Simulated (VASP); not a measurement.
BaTiO3: single point with PBEsol+D3(BJ)

BaTiO3:

```
CELL_PARAMETERS angstrom
2.79323 1.61267 2.28451
-2.79323 1.61267 2.28451
0.00000 -3.22534 2.28451
ATOMIC_POSITIONS crystal
Ba 0.99961 0.99961 0.99961
Ti 0.49120 0.49120 0.49120
O 0.50826 0.01188 0.50826
O 0.01188 0.50826 0.50826
O 0.50826 0.50826 0.01188
```

```json
{
 "Program": "VASP 6.6.1",
 "Task": "single point",
 "Functional": "PBEsol",
 "Dispersion": "D3(BJ)",
 "Potentials or basis": "VASP PAW PBE potentials, release 64 (Ba_sv, Ti_sv, O_h)",
 "Cutoff": "1340 eV",
 "k mesh": "7 × 7 × 7",
 "Occupations": "fermi-dirac, width 0.05 eV",
 "Spin": "no spin polarisation",
 "Dipole correction": "no",
 "Further INCAR settings": "ALGO = Normal; EDIFF = 1e-06; NBANDS = 28"
}
```

The pressure is 2.0 GPa and the largest force is 0.036 eV/Å. The band gap on the k mesh is 2.14 eV (least direct gap 2.31 eV) and the dispersion energy per atom is -0.275 eV.

Forces in eV/Å, atoms in the order of the input:
```
Ba   0.000  0.000  0.036
Ti   0.000  0.000  0.012
O    0.001 -0.001 -0.016
O   -0.001 -0.001 -0.016
O    0.000  0.001 -0.016
```

Levels at points of the mesh, in eV from the valence-band top:
| k point | band 17 | band 18 | band 19 | band 20 | band 21 | band 22 | band 23 | band 24 |
| --- | --- | --- | --- | --- | --- | --- | --- | --- |
| (0.00, 0.00, 0.00) | -1.10 | -0.26 | -0.17 | -0.17 | 2.14 | 2.14 | 2.24 | 4.53 |

It took 2.3 min on 1 thread of Intel(R) Xeon(R) 6975P-C (Granite Rapids), on a shared host, peak memory 0.54 GiB.

Caveat: the PAW data sets were made with another functional, which shifts forces and pressure a little; spin-orbit coupling is left out, which moves the levels of the heavy elements. As with any semilocal functional, this PBEsol gap is likely too small.
